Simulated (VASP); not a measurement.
# BaO3 (Cmmm) in VASP: single point with PBE

Aim: the single point of BaO3 with PBE.

Everything below comes from runs of VASP 6.6.1. Logs are shortened: lines on timing, memory, paths and dates and some standing lists are left out, and cuts for length are marked.

## (1) The cell of the first run

It takes space group Cmmm (No. 65, orthorhombic). The conventional cell has a = 3.580 Å, b = 4.363 Å, c = 8.531 Å, α = 90.00°, β = 90.00°, γ = 90.00°. Within 3.6 Å of Ba (site symmetry mmm) lie 8 O at 2.65 to 2.93 Å and 6 Ba at 2.82 to 3.58 Å. O (site symmetry mm2) has 4 Ba at 2.65 to 2.93 Å and 10 O at 2.82 to 3.58 Å within 3.6 Å. Within 3.7 Å of O (site symmetry mmm) lie 14 O at 2.82 to 3.58 Å.

The cell was generated, and may not be a known phase.

## (2) Single point, PBE

File INCAR:

```
SYSTEM = BaO3
PREC = Accurate ; ENCUT = 600
EDIFF = 1E-6 ; ISMEAR = 0
SIGMA = 0.1 ; LREAL = .False.
LASPH = .True. ; NELM = 120
ALGO = Normal ; ISIF = 2
LWAVE = .False. ; LCHARG = .True.
GGA = PE ; LELF = .True.
LVHAR = .True. ; NBANDS = 22
GGA_COMPAT = .False.
```

File KPOINTS:

```
Automatic mesh
0
Gamma
  6 6 2
  0 0 0
```

File POSCAR:

```
BaO3
1.0
    1.7898006400     -2.1813014500      0.0000000000
    1.7898006400      2.1813014500      0.0000000000
    0.0000000000      0.0000000000      8.5307962200
Ba O
1 3
Direct
    0.0000000000      0.0000000000      0.5000000000
    0.5000000000      0.5000000000      0.2713991700
    0.0000000000      0.0000000000      0.0000000000
    0.5000000000      0.5000000000      0.7286008300
```

Potentials or basis: VASP PAW PBE potentials, release 64 (Ba_sv, O).

The run is started by

```
$ cat potpaw_PBE.64/Ba_sv/POTCAR potpaw_PBE.64/O/POTCAR > POTCAR
$ mpirun -np 1 vasp_std > vasp.out
```

OUTCAR:

```text
SYSTEM = BaO3
   PREC = Accurate
   ENCUT = 600
   EDIFF = 1E-6
   ISMEAR = 0
   LREAL = .False.
   LASPH = .True.
   NELM = 120
   ISIF = 2
   GGA = PE

 ion  position               nearest neighbor table
   1  0.000  0.000  0.500-   2 2.65   4 2.65   2 2.65   4 2.65   2 2.93   4 2.93   2 2.93   4 2.93

   2  0.500  0.500  0.271-   1 2.65   1 2.65   1 2.93   1 2.93
   3  0.000  0.000  0.000-
   4  0.500  0.500  0.729-   1 2.65   1 2.65   1 2.93   1 2.93

  LATTYP: Found a base centered orthorhombic cell.
 ALAT       =     3.5796012800
 B/A-ratio  =     1.2187398983
 C/A-ratio  =     2.3831693959

  Lattice vectors:

 A1 = (   1.7898006400,  -2.1813014500,   0.0000000000)
 A2 = (   1.7898006400,   2.1813014500,   0.0000000000)
 A3 = (   0.0000000000,   0.0000000000,   8.5307962200)

Analysis of symmetry for initial positions (statically):
=====================================================================
 Subroutine PRICEL returns:
 Original cell was already a primitive cell.

 Routine SETGRP: Setting up the symmetry group for a
 base centered orthorhombic supercell.

 Subroutine GETGRP returns: Found  8 space group operations
 (whereof  8 operations were pure point group operations)
 out of a pool of  8 trial point group operations.

The static configuration has the point symmetry D_2h.

Analysis of symmetry for dynamics (positions and initial velocities):
=====================================================================
 Subroutine PRICEL returns:
 Original cell was already a primitive cell.

 Routine SETGRP: Setting up the symmetry group for a
 base centered orthorhombic supercell.

 Subroutine GETGRP returns: Found  8 space group operations
 (whereof  8 operations were pure point group operations)
 out of a pool of  8 trial point group operations.

The dynamic configuration has the point symmetry D_2h.

 Subroutine INISYM returns: Found  8 space group operations
 (whereof  8 operations are pure point group operations),
 and found     1 'primitive' translations

----------------------------------------------------------------------------------------

                                     Primitive cell

  volume of cell :      66.6101

  direct lattice vectors                    reciprocal lattice vectors
     1.789800640 -2.181301450  0.000000000     0.279360723 -0.229220954  0.000000000
     1.789800640  2.181301450  0.000000000     0.279360723  0.229220954  0.000000000
     0.000000000  0.000000000  8.530796220     0.000000000  0.000000000  0.117222352

  length of vectors
     2.821606342  2.821606342  8.530796220     0.361364994  0.361364994  0.117222352

  position of ions in fractional coordinates (direct lattice)
     0.000000000  0.000000000  0.500000000
     0.500000000  0.500000000  0.271399170
     0.000000000  0.000000000  0.000000000
     0.500000000  0.500000000  0.728600830

  ion indices of the primitive-cell ions
   primitive index   ion index
                 1           1
                 2           2
                 3           3
                 4           4

----------------------------------------------------------------------------------------

 KPOINTS: Automatic mesh

Automatic generation of k-mesh.
 Grid dimensions read from file:
 generate k-points for:    6    6    2

 Generating k-lattice:

  Cartesian coordinates                     Fractional coordinates (reciprocal lattice)
     0.046560120 -0.038203492  0.000000000     0.166666667  0.000000000  0.000000000
     0.046560120  0.038203492  0.000000000     0.000000000  0.166666667  0.000000000
     0.000000000  0.000000000  0.058611176     0.000000000  0.000000000  0.500000000

  Length of vectors
     0.060227499  0.060227499  0.058611176

  Shift w.r.t. Gamma in fractional coordinates (k-lattice)
     0.000000000  0.000000000  0.000000000

 Subroutine IBZKPT returns following result:
 ===========================================

 Found     26 irreducible k-points:

 Following reciprocal coordinates:
            Coordinates               Weight
  0.000000  0.000000  0.000000      1.000000
  0.166667  0.000000  0.000000      4.000000
  0.333333 -0.000000  0.000000      4.000000
  0.500000  0.000000  0.000000      2.000000
  0.166667  0.166667  0.000000      2.000000
  0.333333  0.166667  0.000000      4.000000
[... 16 lines left out ...]
  0.333333  0.333333  0.500000      2.000000
  0.500000  0.333333  0.500000      4.000000
 [... further k-points ...]
   k-points           NKPTS =     26   k-points in BZ     NKDIM =     26   number of bands    NBANDS=     22
   number of dos      NEDOS =    301   number of ions     NIONS =      4
   total plane-waves  NPLWV =  40320
   dimension x,y,z NGX =    24 NGY =   24 NGZ =   70
   dimension x,y,z NGXF=    48 NGYF=   48 NGZF=  140
   ions per type =               1   3
   NGX,Y,Z   is equivalent  to a cutoff of  14.14, 14.14, 13.64 a.u.
   NGXF,Y,Z  is equivalent  to a cutoff of  28.28, 28.28, 27.28 a.u.
 SYSTEM =  BaO3
   PREC   = accura    normal or accurate (medium, high low for compatibility)
   ISTART =      0    job   : 0-new  1-cont  2-samecut
   ICHARG =      2    charge: 1-file 2-atom 10-const
   ISPIN  =      1    spin polarized calculation?
   LNONCOLLINEAR =      F non collinear calculations
   LSORBIT =      F    spin-orbit coupling
   LASPH  =      T    aspherical Exc in radial PAW
   ENCUT  =  600.0 eV  44.10 Ry    6.64 a.u.   5.64  5.64 17.04*2*pi/ulx,y,z
   NELM   =    120;   NELMIN=  2; NELMDL= -5     # of ELM steps
   EDIFF  = 0.1E-05   stopping-criterion for ELM
   LREAL  =      F    real-space projection
   EDIFFG = 0.1E-04   stopping-criterion for IOM
   NSW    =      0    number of steps for IOM
   IBRION =     -1    ionic relax: 0-MD 1-quasi-New 2-CG
   NFREE  =      0    steps in history (QN), initial steepest desc. (CG)
   ISIF   =      2    stress and relaxation
   ISYM   =      2    0-nonsym 1-usesym 2-fastsym
   POTIM  = 0.5000    time-step for ionic-motion
   TEBEG  =    0.0;   TEEND  =   0.0 temperature during run
   PSTRESS=    0.0 pullay stress
   NELECT =      28.0000    total number of electrons
   NUPDOWN=      -1.0000    fix difference up-down
   EMIN   =  10.00;   EMAX   =-10.00  energy-range for DOS
   EFERMI =   0.00;   METHOD = LEGACY
   ISMEAR =     0;   SIGMA  =   0.10  broadening in eV -4-tet -1-fermi 0-gaus
   EFERMI_NEDOS =   21; number of points for ismear=-14 and -15
   IALGO  =     38    algorithm
   IMIX   =      4    mixing-type and parameters
     AMIX     =   0.40;   BMIX     =  1.00
     AMIX_MAG =   1.60;   BMIX_MAG =  1.00
  volume/ion in A,a.u.               =      16.65       112.38
  Fermi-wavevector in a.u.,A,eV,Ry     =   1.226349  2.317464 20.462247  1.503933
  Thomas-Fermi vector in A             =   2.361353
   LORBIT       =      0    0 simple, 1 ext, 2 COOP (PROOUT), +10 PAW based schemes
   GGA     = PE    functional components
   LHFCALC =     F    Hartree Fock is set to
   AEXX    =    0.0000 exact exchange contribution
   IVDW    =     0    specifies the selected vdW correction
   LEPSILON=     F    determine dielectric tensor
   LRPA    =     F    only Hartree local field effects (RPA)
 non-spin polarized calculation
 Gauss-broadening in eV      SIGMA  =   0.10
  energy-cutoff  :      600.00
  volume of cell :       66.61
 maximum number of plane-waves:      2246
 NGX is ok and might be reduce to    24

 number of electron      27.9999995 magnetization

 Free energy of the ion-electron system (eV)
  ---------------------------------------------------
  ext. energy  EPLUGINS =         0.00000000
  ---------------------------------------------------
  free energy    TOTEN  =       -11.06785231 eV

  energy without entropy =      -11.01006859  energy(sigma->0) =      -11.03896045

 E-fermi :  -0.5787     XC(G=0):  -9.5460

 val. band max:       -0.5829864473   @ k =   0.3333   0.1667   0.5000
 cond. band min:      -0.5762112396   @ k =  -0.1667   0.1667   0.0000
 fundamental gap:      0.0067752077
 Fermi energy:        -0.5787296278

 k-point     1 :       0.0000    0.0000    0.0000
  band No.  band energies     occupation
      1     -29.1493      2.00000
      2     -17.4288      2.00000
      3     -16.6833      2.00000
      4     -16.1715      2.00000
      5     -12.1283      2.00000
      6     -10.4114      2.00000
[... 14 lines left out ...]
     21      10.8581      0.00000
     22      11.1859      0.00000

 k-point     2 :       0.1667    0.0000    0.0000
  band No.  band energies     occupation
      1     -28.8214      2.00000
      2     -17.1886      2.00000
      3     -16.6252      2.00000
      4     -16.1422      2.00000
      5     -12.1823      2.00000
      6     -12.1174      2.00000
[... 14 lines left out ...]
     21       9.1838      0.00000
     22      10.8107      0.00000

 k-point     3 :       0.3333   -0.0000    0.0000
  band No.  band energies     occupation
      1     -28.0465      2.00000
      2     -17.0211      2.00000
      3     -16.6311      2.00000
      4     -16.0730      2.00000
      5     -14.5963      2.00000
      6     -12.1865      2.00000
[... 14 lines left out ...]
     21      10.9834      0.00000
     22      11.7628      0.00000

 k-point     4 :       0.5000    0.0000    0.0000
  band No.  band energies     occupation
      1     -27.5689      2.00000
      2     -17.8240      2.00000
      3     -16.2950      2.00000
      4     -15.9777      2.00000
      5     -15.0441      2.00000
      6     -12.2933      2.00000
[... 14 lines left out ...]
     21      11.0887      0.00000
     22      11.4098      0.00000

 k-point     5 :       0.1667    0.1667    0.0000
  band No.  band energies     occupation
      1     -28.4258      2.00000
      2     -16.8792      2.00000
      3     -16.6231      2.00000
      4     -16.1103      2.00000
      5     -12.2863      2.00000
      6     -12.2153      2.00000
[... 417 lines left out ...]
 k-point    22 :      -0.1667    0.1667    0.5000
  band No.  band energies     occupation
      1     -28.5745      2.00000
      2     -17.1015      2.00000
      3     -16.3877      2.00000
      4     -16.1580      2.00000
      5     -11.9458      2.00000
      6     -11.8643      2.00000
[... 14 lines left out ...]
     21       8.7284      0.00000
     22       9.6256      0.00000

 k-point    23 :       0.3333    0.3333    0.5000
  band No.  band energies     occupation
      1     -26.9242      2.00000
      2     -16.6714      2.00000
      3     -16.0715      2.00000
      4     -15.8240      2.00000
      5     -15.2945      2.00000
      6     -13.7715      2.00000
[... 14 lines left out ...]
     21      11.3280      0.00000
     22      13.6516      0.00000

 k-point    24 :       0.5000    0.3333    0.5000
  band No.  band energies     occupation
      1     -26.6192      2.00000
      2     -16.6650      2.00000
      3     -16.0569      2.00000
      4     -15.7398      2.00000
      5     -15.5074      2.00000
      6     -13.8789      2.00000
[... 14 lines left out ...]
     21      12.5068      0.00000
     22      13.8789      0.00000

 [... further k-points ...]
[... 5 lines left out ...]
  --------------------------------------------------------------------------------------
  -------------------------------------------------------------------------------------
  Total        9.8390966      9.3957621     -8.0992834      0.0000000      0.0000000      0.0000000
  in kB      236.6605639    225.9970045   -194.8127004      0.0000000      0.0000000      0.0000000
  external PRESSURE =      89.2816227 kB  Pullay stress =       0.0000000 kB

 VOLUME and BASIS-vectors are now :
 -----------------------------------------------------------------------------
  energy-cutoff  :      600.00
  volume of cell :       66.61
      direct lattice vectors                 reciprocal lattice vectors
     1.789800640 -2.181301450  0.000000000     0.279360723 -0.229220954  0.000000000
     1.789800640  2.181301450  0.000000000     0.279360723  0.229220954  0.000000000
     0.000000000  0.000000000  8.530796220     0.000000000  0.000000000  0.117222352

 POSITION                                       TOTAL-FORCE (eV/Angst)
 -----------------------------------------------------------------------------------
      0.00000      0.00000      4.26540        -0.000000      0.000000      0.000000
      1.78980      0.00000      2.31525         0.000000     -0.000000      1.431391
      0.00000      0.00000      0.00000        -0.000000     -0.000000      0.000000
      1.78980      0.00000      6.21555        -0.000000     -0.000000     -1.431391
 -----------------------------------------------------------------------------------
    total drift:                               -0.000000     -0.000000     -0.000000

  FREE ENERGIE OF THE ION-ELECTRON SYSTEM (eV)
  ---------------------------------------------------
  free  energy   TOTEN  =       -11.0678523129 eV

  energy  without entropy=      -11.0100685922  energy(sigma->0) =      -11.03896045
```

It took 56 s on 1 thread of Intel Xeon (Emerald Rapids), shared host; peak memory 0.21 GiB.

What came out:

```
Free energy            : -11.0679 eV
Pressure               : 8.9 GPa
Largest force          : 1.431 eV/Å
Band gap on the k mesh : zero (bands 14 and 15 overlap by 0.96 eV)
```

Forces on the atoms (eV/Å):
```
Ba   0.000  0.000  0.000
O    0.000  0.000  1.431
O    0.000  0.000  0.000
O    0.000  0.000 -1.431
```

Caveat: the k points lie up to 0.38 Å⁻¹ apart, too coarse for converged energies and pressures of a metal; spin-orbit coupling is left out, which moves the levels of the heavy elements; forces of over 1 eV/Å act on the atoms, so gaps and moduli don't describe the material at rest.
